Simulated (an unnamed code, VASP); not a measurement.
VH2: VASP beside the unnamed code

```
V H
1.0
     2.09375    2.09375    0.00000
    -2.09375    2.09375    0.00000
     0.00000    0.00000    4.18751
V H
2 4
Direct
  0.00000 0.00000 0.00000
  0.50000 0.50000 0.50000
  0.00000 0.50000 0.75000
  0.50000 0.00000 0.75000
  0.50000 0.00000 0.25000
  0.00000 0.50000 0.25000
```

Alike in both runs: task single point; functional r2SCAN; k mesh 12 × 12 × 8; occupations gaussian, width 0.1 eV; no spin polarisation.

|  | VASP | unnamed code |
| --- | --- | --- |
| version | VASP 6.6.1 | unnamed code |
| potentials or method | VASP PAW PBE potentials, release 64 (V_sv, H) | scalar-relativistic, plane waves, PAW |
| plane-wave cutoff (eV) | 520 | 500 |
| valence electrons in the cell | 30 | 30 |

The unnamed code gave:

- gap on the k mesh at the Fermi level (eV): none
- pressure (GPa): 0.0

Task: What did VASP give for the same quantities?

Result: gap on the k mesh at the Fermi level (eV): none; pressure (GPa): 0.4.

VASP's potentials were made for PBE, not for r2SCAN. A gap of «none» marks a metal or a gap that the smearing closes. The functional is the same, so the differences come from potentials, cutoffs and numerics.

Run times:

|  | VASP | unnamed code |
| --- | --- | --- |
| wall time | not given | 12 s |
| run on | 1 core | 1 thread |
| processor | Intel Xeon Platinum 8259CL (Skylake/Cascade Lake) | Arm Neoverse V2 |
| launch command | `mpirun -np 1 vasp_std > vasp.out` | `dft run input.yaml --threads 1 --pin off --max-ram 2560MiB --backend cpu --events-out ev --progress --plain --runs-dir out` |

Each run was timed once on a shared host, so it is rough. A time includes anything else that the run computed. The unnamed code was a development build.
